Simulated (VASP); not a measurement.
# TeWO in VASP: settings compared

The runs below take TeWO through single point, with r2SCAN, HSE06.

Everything below comes from runs of VASP 6.6.1. Logs are shortened: lines on timing, memory, paths and dates and some standing lists are left out, and cuts for length are marked.

## Step 1: The cell of the first run

The cell holds a slab with vacuum, 3 atoms: a = 3.173 Å, b = 3.161 Å, c = 30.645 Å, α = 90.00°, β = 90.00°, γ = 120.12°.

## Step 2: Single point, r2SCAN (uniaxial y strain -0.5%)

Input file POSCAR:

```
TeWO
1.0
    3.1729585529      0.0000000000      0.0000000000
   -1.5864792765      2.7341233984      0.0000000000
    0.0000000000      0.0000000000     30.6454919224
W O Te
1 1 1
Direct
    0.3331358366      0.6662716733      0.3033933173
    0.6668351880      0.3336703761      0.3382085573
    0.6666956420      0.3333912840      0.2394412513
```

Input file INCAR.step1:

```
SYSTEM = TeWO
ALGO = Normal
DIPOL = 0.5 0.5 0.294
EDIFF = 1E-4
ENCUT = 520
GGA = PE
IDIPOL = 3
ISMEAR = 0
LASPH = .True.
LCHARG = .False.
LDIPOL = .True.
LREAL = .False.
LWAVE = .True.
NBANDS = 20
NELM = 60
PREC = Accurate
SIGMA = 0.01
```

Input file INCAR.step2:

```
SYSTEM = TeWO
ALGO = Normal
DIPOL = 0.5 0.5 0.294
EDIFF = 1E-6
ENCUT = 520
IDIPOL = 3
ISIF = 2
ISMEAR = 0
ISTART = 1
LASPH = .True.
LCHARG = .False.
LDIPOL = .True.
LMIXTAU = .True.
LREAL = .False.
LWAVE = .False.
METAGGA = R2SCAN
NBANDS = 20
NELM = 60
PREC = Accurate
SIGMA = 0.01
```

Input file KPOINTS:

```
k-points
0
Gamma
  12 12 1
  0 0 0
```

Potentials or basis: VASP PAW PBE potentials, release 64 (W_sv, O, Te).

Run with:

```bash
cat potpaw_PBE.64/W_sv/POTCAR potpaw_PBE.64/O/POTCAR potpaw_PBE.64/Te/POTCAR > POTCAR
cp INCAR.step1 INCAR
mpirun -np 1 vasp_std > vasp.out
cp INCAR.step2 INCAR
mpirun -np 1 vasp_std > vasp.out
```

OUTCAR:

```text
SYSTEM = TeWO
   EDIFF = 1E-6
   ENCUT = 520
   ISIF = 2
   ISMEAR = 0
   ISTART = 1
   LASPH = .True.
   LREAL = .False.
   METAGGA = R2SCAN
   NELM = 60
   PREC = Accurate

 ion  position               nearest neighbor table
   1  0.333  0.666  0.303-   2 2.11   2 2.12   2 2.12   3 2.68   3 2.68   3 2.68
   2  0.667  0.334  0.338-   1 2.11   1 2.12   1 2.12
   3  0.667  0.333  0.239-   1 2.68   1 2.68   1 2.68

  Warning from LATTYP: Monoclinic adjustment (A1->A3, A2->A1, A3->A2)!
  LATTYP: Found a base centered orthorhombic cell.
 ALAT       =     3.1729585529
 B/A-ratio  =     1.7233905535
 C/A-ratio  =     9.6583335116

  Lattice vectors:

 A1 = (   1.5864792765,  -2.7341233984,   0.0000000000)
 A2 = (   1.5864792764,   2.7341233984,   0.0000000000)
 A3 = (   0.0000000000,   0.0000000000,  30.6454919224)

Analysis of symmetry for initial positions (statically):
=====================================================================
 Subroutine PRICEL returns:
 Original cell was already a primitive cell.

 Routine SETGRP: Setting up the symmetry group for a
 base centered orthorhombic supercell.

 Subroutine GETGRP returns: Found  2 space group operations
 (whereof  2 operations were pure point group operations)
 out of a pool of  8 trial point group operations.

The static configuration has the point symmetry C_1h.

Analysis of symmetry for dynamics (positions and initial velocities):
=====================================================================
 Subroutine PRICEL returns:
 Original cell was already a primitive cell.

 Routine SETGRP: Setting up the symmetry group for a
 base centered orthorhombic supercell.

 Subroutine GETGRP returns: Found  2 space group operations
 (whereof  2 operations were pure point group operations)
 out of a pool of  8 trial point group operations.

The dynamic configuration has the point symmetry C_1h.

 Subroutine INISYM returns: Found  2 space group operations
 (whereof  2 operations are pure point group operations),
 and found     1 'primitive' translations

----------------------------------------------------------------------------------------

                                     Primitive cell

  volume of cell :     265.8576

  direct lattice vectors                    reciprocal lattice vectors
     3.172958553  0.000000000  0.000000000     0.315163272  0.182873970  0.000000000
    -1.586479276  2.734123398  0.000000000     0.000000000  0.365747940  0.000000000
     0.000000000  0.000000000 30.645491922     0.000000000  0.000000000  0.032631227

  length of vectors
     3.172958553  3.161067423 30.645491922     0.364377245  0.365747940  0.032631227

  position of ions in fractional coordinates (direct lattice)
     0.333135837  0.666271673  0.303393317
     0.666835188  0.333670376  0.338208557
     0.666695642  0.333391284  0.239441251

  ion indices of the primitive-cell ions
   primitive index   ion index
                 1           1
                 2           2
                 3           3

----------------------------------------------------------------------------------------

 KPOINTS: k-points

Automatic generation of k-mesh.
 Grid dimensions read from file:
 generate k-points for:   12   12    1

 Generating k-lattice:

  Cartesian coordinates                     Fractional coordinates (reciprocal lattice)
     0.026263606  0.015239497  0.000000000     0.083333333  0.000000000  0.000000000
     0.000000000  0.030478995  0.000000000     0.000000000  0.083333333  0.000000000
     0.000000000  0.000000000  0.032631227     0.000000000  0.000000000  1.000000000

  Length of vectors
     0.030364770  0.030478995  0.032631227

  Shift w.r.t. Gamma in fractional coordinates (k-lattice)
     0.000000000  0.000000000  0.000000000

 Subroutine IBZKPT returns following result:
 ===========================================

 Found     43 irreducible k-points:

 Following reciprocal coordinates:
            Coordinates               Weight
  0.000000  0.000000  0.000000      1.000000
  0.083333  0.000000  0.000000      4.000000
  0.166667 -0.000000  0.000000      4.000000
  0.250000 -0.000000  0.000000      4.000000
  0.333333  0.000000  0.000000      4.000000
  0.416667  0.000000  0.000000      4.000000
[... 16 lines left out ...]
  0.333333  0.166667  0.000000      4.000000
  0.416667  0.166667  0.000000      4.000000
 [... further k-points ...]
   k-points           NKPTS =     43   k-points in BZ     NKDIM =     43   number of bands    NBANDS=     20
   number of dos      NEDOS =    301   number of ions     NIONS =      3
   total plane-waves  NPLWV = 138240
   dimension x,y,z NGX =    24 NGY =   24 NGZ =  240
   dimension x,y,z NGXF=    48 NGYF=   48 NGZF=  480
   ions per type =               1   1   1
   NGX,Y,Z   is equivalent  to a cutoff of  12.57, 12.62, 13.02 a.u.
   NGXF,Y,Z  is equivalent  to a cutoff of  25.15, 25.24, 26.04 a.u.
 SYSTEM =  TeWO
   PREC   = accura    normal or accurate (medium, high low for compatibility)
   ISTART =      1    job   : 0-new  1-cont  2-samecut
   ICHARG =      0    charge: 1-file 2-atom 10-const
   ISPIN  =      1    spin polarized calculation?
   LNONCOLLINEAR =      F non collinear calculations
   LSORBIT =      F    spin-orbit coupling
   LASPH  =      T    aspherical Exc in radial PAW
   ENCUT  =  520.0 eV  38.22 Ry    6.18 a.u.   5.90  5.88 56.98*2*pi/ulx,y,z
   NELM   =     60;   NELMIN=  2; NELMDL=  0     # of ELM steps
   EDIFF  = 0.1E-05   stopping-criterion for ELM
   LREAL  =      F    real-space projection
   EDIFFG = 0.1E-04   stopping-criterion for IOM
   NSW    =      0    number of steps for IOM
   IBRION =     -1    ionic relax: 0-MD 1-quasi-New 2-CG
   NFREE  =      0    steps in history (QN), initial steepest desc. (CG)
   ISIF   =      2    stress and relaxation
   ISYM   =      2    0-nonsym 1-usesym 2-fastsym
   POTIM  = 0.5000    time-step for ionic-motion
   TEBEG  =    0.0;   TEEND  =   0.0 temperature during run
   PSTRESS=    0.0 pullay stress
   NELECT =      26.0000    total number of electrons
   NUPDOWN=      -1.0000    fix difference up-down
   EMIN   =  10.00;   EMAX   =-10.00  energy-range for DOS
   EFERMI =   0.00;   METHOD = LEGACY
   ISMEAR =     0;   SIGMA  =   0.01  broadening in eV -4-tet -1-fermi 0-gaus
   EFERMI_NEDOS =   21; number of points for ismear=-14 and -15
   IALGO  =     38    algorithm
   IMIX   =      4    mixing-type and parameters
     AMIX     =   0.40;   BMIX     =  1.00
     AMIX_MAG =   1.60;   BMIX_MAG =  1.00
  volume/ion in A,a.u.               =      88.62       598.03
  Fermi-wavevector in a.u.,A,eV,Ry     =   0.754252  1.425329  7.740293  0.568895
  Thomas-Fermi vector in A             =   1.851876
   LORBIT       =      0    0 simple, 1 ext, 2 COOP (PROOUT), +10 PAW based schemes
   METAGGA = R2SCAN    functional components
   LHFCALC =     F    Hartree Fock is set to
   AEXX    =    0.0000 exact exchange contribution
   IVDW    =     0    specifies the selected vdW correction
   LEPSILON=     F    determine dielectric tensor
   LRPA    =     F    only Hartree local field effects (RPA)
 non-spin polarized calculation
 Gauss-broadening in eV      SIGMA  =   0.01
  energy-cutoff  :      520.00
  volume of cell :      265.86
 maximum number of plane-waves:      7200
   NGX = 11   NGY = 11   NGZ =113

 number of electron      25.9999995 magnetization

 dipolmoment           0.000000      0.000000      0.125803 electrons x Angstroem

 Free energy of the ion-electron system (eV)
  ---------------------------------------------------
  ext. energy  EPLUGINS =         0.00000000
  ---------------------------------------------------
  free energy    TOTEN  =       -84.55042414 eV

  energy without entropy =      -84.55042414  energy(sigma->0) =      -84.55042414

 E-fermi :  -2.0700     XC(G=0):  -2.5483

 val. band max:       -2.1627330698   @ k =   0.0000   0.0000   0.0000
 cond. band min:      -1.3003055344   @ k =   0.4167   0.0000   0.0000
 fundamental gap:      0.8624275354
 Fermi energy:        -2.0700022142

 k-point     1 :       0.0000    0.0000    0.0000
  band No.  band energies     occupation
      1     -79.1827      2.00000
      2     -42.8553      2.00000
      3     -42.5165      2.00000
      4     -42.5058      2.00000
      5     -22.7482      2.00000
      6     -17.6249      2.00000
[... 12 lines left out ...]
     19       2.0865      0.00000
     20       2.1560      0.00000

 k-point     2 :       0.0833    0.0000    0.0000
  band No.  band energies     occupation
      1     -79.1813      2.00000
      2     -42.8504      2.00000
      3     -42.5409      2.00000
      4     -42.5136      2.00000
      5     -22.7134      2.00000
      6     -17.5026      2.00000
[... 12 lines left out ...]
     19       1.9777      0.00000
     20       2.1494      0.00000

 k-point     3 :       0.1667   -0.0000    0.0000
  band No.  band energies     occupation
      1     -79.1776      2.00000
      2     -42.8370      2.00000
      3     -42.6117      2.00000
      4     -42.5298      2.00000
      5     -22.6238      2.00000
      6     -17.1352      2.00000
[... 12 lines left out ...]
     19       2.1019      0.00000
     20       2.6705      0.00000

 k-point     4 :       0.2500   -0.0000    0.0000
  band No.  band energies     occupation
      1     -79.1726      2.00000
      2     -42.8188      2.00000
      3     -42.7075      2.00000
      4     -42.5513      2.00000
      5     -22.5138      2.00000
      6     -16.5279      2.00000
[... 429 lines left out ...]
 k-point    23 :       0.3333    0.1667    0.0000
  band No.  band energies     occupation
      1     -79.1624      2.00000
      2     -42.8498      2.00000
      3     -42.7797      2.00000
      4     -42.6450      2.00000
      5     -22.3276      2.00000
      6     -14.5456      2.00000
[... 12 lines left out ...]
     19       4.6719      0.00000
     20       5.4488      0.00000

 k-point    24 :       0.4167    0.1667    0.0000
  band No.  band energies     occupation
      1     -79.1613      2.00000
      2     -42.8657      2.00000
      3     -42.7757      2.00000
      4     -42.6545      2.00000
      5     -22.3095      2.00000
      6     -14.1342      2.00000
[... 12 lines left out ...]
     19       5.8603      0.00000
     20       6.1460      0.00000

 [... further k-points ...]

------------------------ aborting loop because EDIFF is reached ----------------------------------------

 vacuum level on the upper side and lower side of the slab       (xc-potential included)         1.288        -1.291

  FORCE on cell =-STRESS in cart. coord.  units (eV):
  Direction    XX          YY          ZZ          XY          YZ          ZX
  --------------------------------------------------------------------------------------
  -------------------------------------------------------------------------------------
  Total        0.4001568      0.7621462      0.1760434     -0.0000000      0.0024318     -0.0000000
  in kB        2.4115245      4.5930348      1.0609168     -0.0000000      0.0146554     -0.0000000
  external PRESSURE =       2.6884920 kB  Pullay stress =       0.0000000 kB

 VOLUME and BASIS-vectors are now :
 -----------------------------------------------------------------------------
  energy-cutoff  :      520.00
  volume of cell :      265.86
      direct lattice vectors                 reciprocal lattice vectors
     3.172958553  0.000000000  0.000000000     0.315163272  0.182873970  0.000000000
    -1.586479276  2.734123398  0.000000000     0.000000000  0.365747940  0.000000000
     0.000000000  0.000000000 30.645491922     0.000000000  0.000000000  0.032631227

 POSITION                                       TOTAL-FORCE (eV/Angst)
 -----------------------------------------------------------------------------------
     -0.00000      1.82167      9.29764         0.000000     -0.001761     -0.100874
      1.58648      0.91230     10.36457        -0.000000      0.001875      0.131605
      1.58648      0.91153      7.33779         0.000000     -0.000114     -0.030731
 -----------------------------------------------------------------------------------
    total drift:                                0.000001      0.000125     -0.005063

  FREE ENERGIE OF THE ION-ELECTRON SYSTEM (eV)
  ---------------------------------------------------
  free  energy   TOTEN  =       -84.5504241372 eV

  energy  without entropy=      -84.5504241372  energy(sigma->0) =      -84.55042414

 vacuum level on the upper side and lower side of the slab         3.902         1.279
```

Run time: 15 min. Hardware: 1 thread of AMD EPYC 9R45 (Zen 5), shared host; peak memory 0.53 GiB.

Results:

```yaml
Free_energy: -84.5504 eV
Largest_force: 0.132 eV/Å
Band_gap_on_the_k_mesh: 0.86 eV (least direct gap 1.85 eV)
```

Forces in eV/Å, atoms in the order of the input:
```
W    0.000 -0.002 -0.101
O    0.000  0.002  0.132
Te   0.000  0.000 -0.031
```

Levels at points of the mesh, in eV from the valence-band top:
| k point | band 10 | band 11 | band 12 | band 13 | band 14 | band 15 | band 16 | band 17 |
| --- | --- | --- | --- | --- | --- | --- | --- | --- |
| (0.00, 0.00, 0.00) | -4.68 | -1.23 | -1.18 | 0.00 | 2.36 | 2.40 | 2.78 | 3.66 |
| (0.50, 0.00, 0.00) | -5.16 | -3.36 | -1.56 | -1.28 | 0.87 | 2.31 | 2.88 | 4.12 |
| (0.00, 0.50, 0.00) | -5.16 | -3.33 | -1.64 | -1.27 | 0.87 | 2.31 | 2.89 | 4.08 |

Caveat: the cell differs from its parent crystal (uniaxial y strain -0.5%); the PAW data sets were made with another functional, which shifts forces and pressure a little; spin-orbit coupling is left out, which moves the levels of the heavy elements.

## Step 3: Single point, r2SCAN (uniaxial x strain -0.5%)

Input file POSCAR:

```
TeWO
1.0
    3.1570937601      0.0000000000      0.0000000000
   -1.5785468801      2.7478627119      0.0000000000
    0.0000000000      0.0000000000     30.6454919224
W O Te
1 1 1
Direct
    0.3335282792      0.6670565583      0.3033933368
    0.6664962703      0.3329925407      0.3382085330
    0.6666421171      0.3332842343      0.2394412562
```

Input file INCAR.step1:

```
  PREC = Accurate
  ENCUT = 520
  ISMEAR = 0
  SIGMA = 0.01
  LREAL = F
  LASPH = T
  NELM = 100
  LDIPOL = T
  IDIPOL = 3
  DIPOL = 0.5 0.5 0.294
  NBANDS = 20
  GGA = PE
  ALGO = Normal
  EDIFF = 1E-4
  LWAVE = T
  LCHARG = F
```

Input file INCAR.step2:

```
  PREC = Accurate
  ENCUT = 520
  EDIFF = 1E-7
  ISMEAR = 0
  SIGMA = 0.01
  LREAL = F
  LASPH = T
  NELM = 100
  ALGO = Normal
  ISIF = 2
  LWAVE = F
  LCHARG = F
  LDIPOL = T
  IDIPOL = 3
  DIPOL = 0.5 0.5 0.294
  METAGGA = R2SCAN
  LMIXTAU = T
  NBANDS = 20
  ISTART = 1
```

Input file KPOINTS:

```
regular mesh
0
Gamma
  12 12 1
```

Potentials or basis: VASP PAW PBE potentials, release 64 (W_sv, O, Te).

Run with:

```bash
cat potpaw_PBE.64/W_sv/POTCAR potpaw_PBE.64/O/POTCAR potpaw_PBE.64/Te/POTCAR > POTCAR
cp INCAR.step1 INCAR
mpirun -np 1 vasp_std > vasp.out
cp INCAR.step2 INCAR
mpirun -np 1 vasp_std > vasp.out
```

Wall time 24 min (1 thread of AMD EPYC 9R45 (Zen 5), shared host); peak memory 0.51 GiB.

The run converged. Its results:

- Free energy: -84.5504 eV
- Largest force: 0.132 eV/Å
- Band gap on the k mesh: 0.86 eV (least direct gap 1.85 eV)

Forces on the atoms (eV/Å):
```
W    0.000  0.002 -0.101
O    0.000 -0.002  0.132
Te   0.000  0.000 -0.031
```

Levels at points of the mesh, in eV from the valence-band top:
```csv
k point,band 9,band 10,band 11,band 12,band 13,band 14,band 15,band 16,band 17,band 18
"(0.00, 0.00, 0.00)",-5.71,-4.68,-1.23,-1.18,0.00,2.36,2.40,2.78,3.66,4.09
"(0.50, 0.00, 0.00)",-5.43,-5.16,-3.34,-1.61,-1.27,0.87,2.31,2.89,4.10,5.26
"(0.00, 0.50, 0.00)",-5.40,-5.16,-3.37,-1.54,-1.29,0.87,2.31,2.88,4.13,5.24
```

Caveat: the cell differs from its parent crystal (uniaxial x strain -0.5%); the PAW data sets were made with another functional, which shifts forces and pressure a little; spin-orbit coupling is left out, which moves the levels of the heavy elements.

## Step 4: Single point, HSE06 (uniaxial y strain -0.5%)

Input file POSCAR:

```
TeWO
1.0
    3.1729585529      0.0000000000      0.0000000000
   -1.5864792765      2.7341233984      0.0000000000
    0.0000000000      0.0000000000     30.6454919224
W O Te
1 1 1
Direct
    0.3331358366      0.6662716733      0.3033933173
    0.6668351880      0.3336703761      0.3382085573
    0.6666956420      0.3333912840      0.2394412513
```

Input file INCAR.step1:

```
PREC     = Accurate       # precision mode
ENCUT    = 520            # plane-wave cutoff, eV
EDIFF    = 1E-5           # SCF threshold, eV
ISMEAR   = 0              # smearing method
SIGMA    = 0.01           # smearing width, eV
LREAL    = False          # projectors in reciprocal space
LASPH    = True           # aspherical terms in the spheres
NELM     = 120            # most SCF steps
ALGO     = Normal         # electronic algorithm
ISIF     = 2              # what is computed and relaxed
LWAVE    = True           # write WAVECAR
LCHARG   = False          # write CHGCAR
LDIPOL   = True         
IDIPOL   = 3            
DIPOL    = 0.5 0.5 0.294
GGA      = PE             # functional
NBANDS   = 20             # bands
GGA_COMPAT= False        
NELMDL   = -8
```

Input file INCAR.step2:

```
PREC     = Accurate       # precision mode
ENCUT    = 520            # plane-wave cutoff, eV
EDIFF    = 1E-6           # SCF threshold, eV
ISMEAR   = 0              # smearing method
SIGMA    = 0.01           # smearing width, eV
LREAL    = False          # projectors in reciprocal space
LASPH    = True           # aspherical terms in the spheres
NELM     = 120            # most SCF steps
ALGO     = Normal         # electronic algorithm
ISIF     = 2              # what is computed and relaxed
LWAVE    = False          # write WAVECAR
LCHARG   = False          # write CHGCAR
LDIPOL   = True         
IDIPOL   = 3            
DIPOL    = 0.5 0.5 0.294
GGA      = PE             # functional
LHFCALC  = True           # exact exchange
HFSCREEN = 0.2079         # screening, 1/A
PRECFOCK = Normal       
ISTART   = 1            
NBANDS   = 20             # bands
GGA_COMPAT= False
```

Input file KPOINTS:

```
Automatic mesh
0
Gamma
  6 6 1
```

Run with:

```bash
cat potpaw_PBE.64/W_sv/POTCAR potpaw_PBE.64/O/POTCAR potpaw_PBE.64/Te/POTCAR > POTCAR
cp INCAR.step1 INCAR
mpirun -np 1 vasp_std > vasp.out
cp INCAR.step2 INCAR
mpirun -np 1 vasp_std > vasp.out
```

It took 88 min on 1 thread of Intel Xeon Platinum 8259CL at 2.50GHz (Skylake/Cascade Lake), shared host; peak memory 0.57 GiB.

Results (log left out):

* Free energy: -27.7359 eV
* Largest force: 0.341 eV/Å
* Band gap on the k mesh: 1.29 eV (least direct gap 2.45 eV)

Forces on the atoms (eV/Å):
```
W    0.000  0.002 -0.168
O    0.000 -0.001 -0.173
Te   0.000 -0.001  0.341
```

Levels at points of the mesh, in eV from the valence-band top:
| k point | band 9 | band 10 | band 11 | band 12 | band 13 | band 14 | band 15 | band 16 | band 17 | band 18 |
| --- | --- | --- | --- | --- | --- | --- | --- | --- | --- | --- |
| (0.00, 0.00, 0.00) | -6.23 | -5.02 | -1.31 | -1.26 | 0.00 | 2.83 | 2.90 | 2.94 | 3.59 | 4.17 |
| (0.50, 0.00, 0.00) | -5.92 | -5.75 | -3.56 | -1.64 | -1.43 | 1.29 | 2.83 | 3.39 | 4.77 | 5.65 |
| (0.00, 0.50, 0.00) | -5.96 | -5.75 | -3.53 | -1.72 | -1.41 | 1.29 | 2.83 | 3.40 | 4.74 | 5.65 |

Caveat: the cell differs from its parent crystal (uniaxial y strain -0.5%); the PAW data sets were made with another functional, which shifts forces and pressure a little; spin-orbit coupling is left out, which moves the levels of the heavy elements.

(Part 1 of 2 ends here.)
